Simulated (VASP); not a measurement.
# Si (C2/m) in VASP: a series of runs

Runs on Si. Level: r2SCAN. Tasks: single point.

Everything below comes from runs of VASP 6.6.1. Logs are shortened: lines on timing, memory, paths and dates and some standing lists are left out, and cuts for length are marked.

## 1. The cell of the first run

It takes space group C2/m (No. 12, monoclinic). The conventional cell has a = 6.652 Å, b = 3.840 Å, c = 9.807 Å, α = 90.00°, β = 106.42°, γ = 90.00°. Si (site symmetry m) has 4 Si at 2.35 Å within 3.1 Å. Si (site symmetry m) has 4 Si at 2.35 Å within 3.1 Å. Si (site symmetry m) has 5 Si at 2.35 to 3.09 Å within 3.1 Å.

## 2. Single point, r2SCAN (the part above a cut slid along it)

POSCAR

```
Si
1.0
    2.7154700000     -2.7154700000      0.0000000000
    2.7154700000      0.0000000000     -2.7154700000
    8.5988073020      3.8470063490      3.8470063490
Si
6
Direct
    0.3507319433      0.3507319433      0.5416333333
    0.8784986100     -0.1215013900      0.2083000000
   -0.1770347233     -0.1770347233      0.8749666667
    0.2049069433      0.2049069433      0.7916333333
    0.7326736100      0.7326736100      0.4583000000
    0.2604402767      0.2604402767      0.1249666667
```

INCAR.step1

```
PREC     = Accurate       # precision mode
ENCUT    = 520            # plane-wave cutoff, eV
ISMEAR   = 0              # smearing method
SIGMA    = 0.05           # smearing width, eV
LREAL    = False          # projectors in reciprocal space
LASPH    = True           # aspherical terms in the spheres
NELM     = 60             # most SCF steps
NBANDS   = 21             # bands
GGA      = PE             # functional
ALGO     = Normal         # electronic algorithm
EDIFF    = 1E-4           # SCF threshold, eV
LWAVE    = True           # write WAVECAR
LCHARG   = False          # write CHGCAR
```

INCAR.step2

```
PREC     = Accurate       # precision mode
ENCUT    = 520            # plane-wave cutoff, eV
EDIFF    = 1E-7           # SCF threshold, eV
ISMEAR   = 0              # smearing method
SIGMA    = 0.05           # smearing width, eV
LREAL    = False          # projectors in reciprocal space
LASPH    = True           # aspherical terms in the spheres
NELM     = 60             # most SCF steps
ALGO     = Normal         # electronic algorithm
ISIF     = 2              # what is computed and relaxed
LWAVE    = False          # write WAVECAR
LCHARG   = True           # write CHGCAR
METAGGA  = R2SCAN         # meta-GGA
LMIXTAU  = True         
LELF     = True           # ELF
LVHAR    = True         
NBANDS   = 21             # bands
ISTART   = 1
```

KPOINTS

```
regular mesh
0
Gamma
  8 8 3
```

Potentials or basis: VASP PAW PBE potentials, release 64 (Si).

Command:

```sh
$ cat potpaw_PBE.64/Si/POTCAR > POTCAR
$ cp INCAR.step1 INCAR
$ mpirun -np 1 vasp_std > vasp.out
$ cp INCAR.step2 INCAR
$ mpirun -np 1 vasp_std > vasp.out
```

OUTCAR:

```text
PREC = Accurate
   ENCUT = 520
   EDIFF = 1E-7
   ISMEAR = 0
   LREAL = False
   LASPH = True
   NELM = 60
   ISIF = 2
   METAGGA = R2SCAN
   ISTART = 1

 ion  position               nearest neighbor table
   1  0.351  0.351  0.542-   5 2.35   5 2.35   4 2.35   5 2.35
   2  0.878  0.878  0.208-   6 2.35   6 2.35   5 2.35   6 2.35
   3  0.823  0.823  0.875-   4 2.35   4 2.35   4 2.35   6 3.09   6 3.09
   4  0.205  0.205  0.792-   3 2.35   1 2.35   3 2.35   3 2.35
   5  0.733  0.733  0.458-   1 2.35   1 2.35   2 2.35   1 2.35
   6  0.260  0.260  0.125-   2 2.35   2 2.35   2 2.35   3 3.09   3 3.09

  LATTYP: Found a base centered monoclinic cell.
 ALAT       =     6.6515159118
 B/A-ratio  =     0.5773502692
 C/A-ratio  =     1.4743265886
 COS(beta)  =    -0.2826375128

  Lattice vectors:

 A1 = (   2.7154700000,  -2.7154700000,   0.0000000000)
 A2 = (   2.7154700000,   0.0000000000,  -2.7154700000)
 A3 = (   3.1678673020,   6.5624763490,   6.5624763490)

Analysis of symmetry for initial positions (statically):
=====================================================================
 Subroutine PRICEL returns:
 Original cell was already a primitive cell.

 Routine SETGRP: Setting up the symmetry group for a
 base centered monoclinic supercell.

 Subroutine GETGRP returns: Found  4 space group operations
 (whereof  2 operations were pure point group operations)
 out of a pool of  4 trial point group operations.

The static configuration has the point symmetry C_1h.
 The point group associated with its full space group is C_2h.

Analysis of symmetry for dynamics (positions and initial velocities):
=====================================================================
 Subroutine PRICEL returns:
 Original cell was already a primitive cell.

 Routine SETGRP: Setting up the symmetry group for a
 base centered monoclinic supercell.

 Subroutine GETGRP returns: Found  4 space group operations
 (whereof  2 operations were pure point group operations)
 out of a pool of  4 trial point group operations.

The dynamic configuration has the point symmetry C_1h.
 The point group associated with its full space group is C_2h.

 Subroutine INISYM returns: Found  4 space group operations
 (whereof  2 operations are pure point group operations),
 and found     1 'primitive' translations

----------------------------------------------------------------------------------------

                                     Primitive cell

  volume of cell :     120.1396

  direct lattice vectors                    reciprocal lattice vectors
     2.715470000 -2.715470000  0.000000000     0.086952412 -0.281307963  0.086952412
     2.715470000  0.000000000 -2.715470000     0.086952412  0.086952412 -0.281307963
     8.598807302  3.847006349  3.847006349     0.061376729  0.061376729  0.061376729

  length of vectors
     3.840254502  3.840254502 10.175382190     0.307010771  0.307010771  0.106307613

  position of ions in fractional coordinates (direct lattice)
     0.350731943  0.350731943  0.541633333
     0.878498610  0.878498610  0.208300000
     0.822965277  0.822965277  0.874966667
     0.204906943  0.204906943  0.791633333
     0.732673610  0.732673610  0.458300000
     0.260440277  0.260440277  0.124966667

  ion indices of the primitive-cell ions
   primitive index   ion index
                 1           1
                 2           2
                 3           3
                 4           4
                 5           5
                 6           6

----------------------------------------------------------------------------------------

 KPOINTS: regular mesh

Automatic generation of k-mesh.
 Grid dimensions read from file:
 generate k-points for:    8    8    3

 Generating k-lattice:

  Cartesian coordinates                     Fractional coordinates (reciprocal lattice)
     0.010869052 -0.035163495  0.010869052     0.125000000  0.000000000 -0.000000000
     0.010869052  0.010869052 -0.035163495     0.000000000  0.125000000 -0.000000000
     0.020458910  0.020458910  0.020458910     0.000000000  0.000000000  0.333333333

  Length of vectors
     0.038376346  0.038376346  0.035435871

  Shift w.r.t. Gamma in fractional coordinates (k-lattice)
     0.000000000  0.000000000  0.000000000

 Subroutine IBZKPT returns following result:
 ===========================================

 Found     57 irreducible k-points:

 Following reciprocal coordinates:
            Coordinates               Weight
  0.000000  0.000000  0.000000      1.000000
  0.125000  0.000000  0.000000      4.000000
  0.250000  0.000000  0.000000      4.000000
  0.375000  0.000000 -0.000000      4.000000
  0.500000  0.000000  0.000000      2.000000
  0.125000  0.125000  0.000000      2.000000
[... 16 lines left out ...]
  0.125000  0.000000  0.333333      4.000000
  0.250000  0.000000  0.333333      4.000000
 [... further k-points ...]
   k-points           NKPTS =     57   k-points in BZ     NKDIM =     57   number of bands    NBANDS=     21
   number of dos      NEDOS =    301   number of ions     NIONS =      6
   total plane-waves  NPLWV =  72000
   dimension x,y,z NGX =    30 NGY =   30 NGZ =   80
   dimension x,y,z NGXF=    60 NGYF=   60 NGZF=  160
   ions per type =               6
   NGX,Y,Z   is equivalent  to a cutoff of  12.99, 12.99, 13.07 a.u.
   NGXF,Y,Z  is equivalent  to a cutoff of  25.97, 25.97, 26.14 a.u.
 SYSTEM =  unknown system
   PREC   = accura    normal or accurate (medium, high low for compatibility)
   ISTART =      1    job   : 0-new  1-cont  2-samecut
   ICHARG =      0    charge: 1-file 2-atom 10-const
   ISPIN  =      1    spin polarized calculation?
   LNONCOLLINEAR =      F non collinear calculations
   LSORBIT =      F    spin-orbit coupling
   LASPH  =      T    aspherical Exc in radial PAW
   ENCUT  =  520.0 eV  38.22 Ry    6.18 a.u.   7.14  7.14 18.92*2*pi/ulx,y,z
   NELM   =     60;   NELMIN=  2; NELMDL=  0     # of ELM steps
   EDIFF  = 0.1E-06   stopping-criterion for ELM
   LREAL  =      F    real-space projection
   EDIFFG = 0.1E-05   stopping-criterion for IOM
   NSW    =      0    number of steps for IOM
   IBRION =     -1    ionic relax: 0-MD 1-quasi-New 2-CG
   NFREE  =      0    steps in history (QN), initial steepest desc. (CG)
   ISIF   =      2    stress and relaxation
   ISYM   =      2    0-nonsym 1-usesym 2-fastsym
   POTIM  = 0.5000    time-step for ionic-motion
   TEBEG  =    0.0;   TEEND  =   0.0 temperature during run
   PSTRESS=    0.0 pullay stress
   NELECT =      24.0000    total number of electrons
   NUPDOWN=      -1.0000    fix difference up-down
   EMIN   =  10.00;   EMAX   =-10.00  energy-range for DOS
   EFERMI =   0.00;   METHOD = LEGACY
   ISMEAR =     0;   SIGMA  =   0.05  broadening in eV -4-tet -1-fermi 0-gaus
   EFERMI_NEDOS =   21; number of points for ismear=-14 and -15
   IALGO  =     38    algorithm
   IMIX   =      4    mixing-type and parameters
     AMIX     =   0.40;   BMIX     =  1.00
     AMIX_MAG =   1.60;   BMIX_MAG =  1.00
  volume/ion in A,a.u.               =      20.02       135.12
  Fermi-wavevector in a.u.,A,eV,Ry     =   0.957010  1.808487 12.461143  0.915868
  Thomas-Fermi vector in A             =   2.085990
   LORBIT       =      0    0 simple, 1 ext, 2 COOP (PROOUT), +10 PAW based schemes
   METAGGA = R2SCAN    functional components
   LHFCALC =     F    Hartree Fock is set to
   AEXX    =    0.0000 exact exchange contribution
   IVDW    =     0    specifies the selected vdW correction
   LEPSILON=     F    determine dielectric tensor
   LRPA    =     F    only Hartree local field effects (RPA)
 non-spin polarized calculation
 Gauss-broadening in eV      SIGMA  =   0.05
  energy-cutoff  :      520.00
  volume of cell :      120.14
 maximum number of plane-waves:      3253
 NGX is ok and might be reduce to    30

 number of electron      24.0000000 magnetization

 Free energy of the ion-electron system (eV)
  ---------------------------------------------------
  ext. energy  EPLUGINS =         0.00000000
  ---------------------------------------------------
  free energy    TOTEN  =       -51.16817655 eV

  energy without entropy =      -51.16567872  energy(sigma->0) =      -51.16692763

 E-fermi :   5.6295     XC(G=0):  -9.9442

 val. band max:        5.6208632356   @ k =   0.2500   0.1250  -0.0000
 cond. band min:       5.6305714395   @ k =  -0.3750   0.2500  -0.0000
 fundamental gap:      0.0097082039
 Fermi energy:         5.6295172540

 k-point     1 :       0.0000    0.0000    0.0000
  band No.  band energies     occupation
      1      -6.7500      2.00000
      2      -5.3937      2.00000
      3      -5.2556      2.00000
      4       0.1245      2.00000
      5       0.6633      2.00000
      6       4.5303      2.00000
[... 13 lines left out ...]
     20       9.1666      0.00000
     21       9.4797      0.00000

 k-point     2 :       0.1250    0.0000    0.0000
  band No.  band energies     occupation
      1      -6.5477      2.00000
      2      -5.3276      2.00000
      3      -4.9364      2.00000
      4      -0.0004      2.00000
      5       0.9770      2.00000
      6       3.3574      2.00000
[... 13 lines left out ...]
     20       9.9665      0.00000
     21      10.2086      0.00000

 k-point     3 :       0.2500    0.0000    0.0000
  band No.  band energies     occupation
      1      -5.9502      2.00000
      2      -4.9450      2.00000
      3      -4.1907      2.00000
      4      -0.4026      2.00000
      5       0.9974      2.00000
      6       1.5854      2.00000
[... 13 lines left out ...]
     20      11.5226      0.00000
     21      11.8033      0.00000

 k-point     4 :       0.3750    0.0000   -0.0000
  band No.  band energies     occupation
      1      -5.0053      2.00000
      2      -4.2967      2.00000
      3      -3.1235      2.00000
      4      -1.6136      2.00000
      5      -0.4805      2.00000
      6       0.1260      2.00000
[... 13 lines left out ...]
     20      11.3041      0.00000
     21      11.8062      0.00000

 k-point     5 :       0.5000    0.0000    0.0000
  band No.  band energies     occupation
      1      -4.1103      2.00000
      2      -3.9404      2.00000
      3      -2.8478      2.00000
      4      -1.5735      2.00000
      5      -1.4598      2.00000
      6      -1.2724      2.00000
[... 13 lines left out ...]
     20      11.1391      0.00000
     21      11.2972      0.00000
[... 382 lines left out ...]
     20      10.7036      0.00000
     21      10.9983      0.00000

 k-point    22 :       0.0000    0.0000    0.3333
  band No.  band energies     occupation
      1      -6.5844      2.00000
      2      -6.0847      2.00000
      3      -4.5361      2.00000
      4      -1.0498      2.00000
      5       2.3768      2.00000
      6       4.5303      2.00000
[... 13 lines left out ...]
     20       9.4169      0.00000
     21       9.6572      0.00000

 k-point    23 :       0.1250    0.0000    0.3333
  band No.  band energies     occupation
      1      -6.4536      2.00000
      2      -5.7494      2.00000
      3      -4.4866      2.00000
      4      -0.7191      2.00000
      5       1.9061      2.00000
      6       3.1878      2.00000
[... 13 lines left out ...]
     20       9.9729      0.00000
     21      10.2469      0.00000

 k-point    24 :       0.2500    0.0000    0.3333
  band No.  band energies     occupation
      1      -5.9318      2.00000
      2      -5.0243      2.00000
      3      -4.1100      2.00000
      4      -0.3556      2.00000
      5       0.7114      2.00000
      6       1.5637      2.00000
[... 13 lines left out ...]
     20      11.2274      0.00000
     21      11.9239      0.00000

 [... further k-points ...]
[... 5 lines left out ...]
  --------------------------------------------------------------------------------------
  -------------------------------------------------------------------------------------
  Total       -0.5168136     -1.3746982     -1.3746982      0.3898049      1.0943075      0.3898053
  in kB       -6.8922053    -18.3329210    -18.3329210      5.1984230     14.5936417      5.1984281
  external PRESSURE =     -14.5193491 kB  Pullay stress =       0.0000000 kB

 VOLUME and BASIS-vectors are now :
 -----------------------------------------------------------------------------
  energy-cutoff  :      520.00
  volume of cell :      120.14
      direct lattice vectors                 reciprocal lattice vectors
     2.715470000 -2.715470000  0.000000000     0.086952412 -0.281307963  0.086952412
     2.715470000  0.000000000 -2.715470000     0.086952412  0.086952412 -0.281307963
     8.598807302  3.847006349  3.847006349     0.061376729  0.061376729  0.061376729

 POSITION                                       TOTAL-FORCE (eV/Angst)
 -----------------------------------------------------------------------------------
      6.56220      1.13126      1.13126        -0.125132     -0.065466     -0.065466
      6.56220     -1.58421     -1.58421         0.074685     -0.079757     -0.079757
     11.99314      1.13126      1.13126         0.481827      0.018543      0.018543
      7.91994      2.48900      2.48900        -0.074685      0.079757      0.079757
      7.91994     -0.22647     -0.22647         0.125132      0.065466      0.065466
      2.48900     -0.22647     -0.22647        -0.481827     -0.018543     -0.018543
 -----------------------------------------------------------------------------------
    total drift:                               -0.000001     -0.000000     -0.000000

  FREE ENERGIE OF THE ION-ELECTRON SYSTEM (eV)
  ---------------------------------------------------
  free  energy   TOTEN  =       -51.1681765463 eV

  energy  without entropy=      -51.1656787219  energy(sigma->0) =      -51.16692763
```

Wall time 13 min (1 thread of Oxide Virtual Turin-like, shared host); peak memory 0.29 GiB.

Results:

```yaml
Free_energy: -51.1682 eV
Pressure: -1.5 GPa
Largest_force: 0.483 eV/Å
Band_gap_on_the_k_mesh: zero (bands 12 and 13 overlap by 1.11 eV)
```

Forces in eV/Å, atoms in the order of the input:
```
Si  -0.125 -0.065 -0.065
Si   0.075 -0.080 -0.080
Si   0.482  0.019  0.019
Si  -0.075  0.080  0.080
Si   0.125  0.065  0.065
Si  -0.482 -0.019 -0.019
```

Stress tensor (GPa, compression positive):
```
-0.69  0.52  0.52
 0.52 -1.83  1.46
 0.52  1.46 -1.83
```

Caveat: the cell differs from its parent crystal (the part above a cut slid along it); the PAW data sets were made with another functional, which shifts forces and pressure a little.

(Part 1 of 2 ends here.)
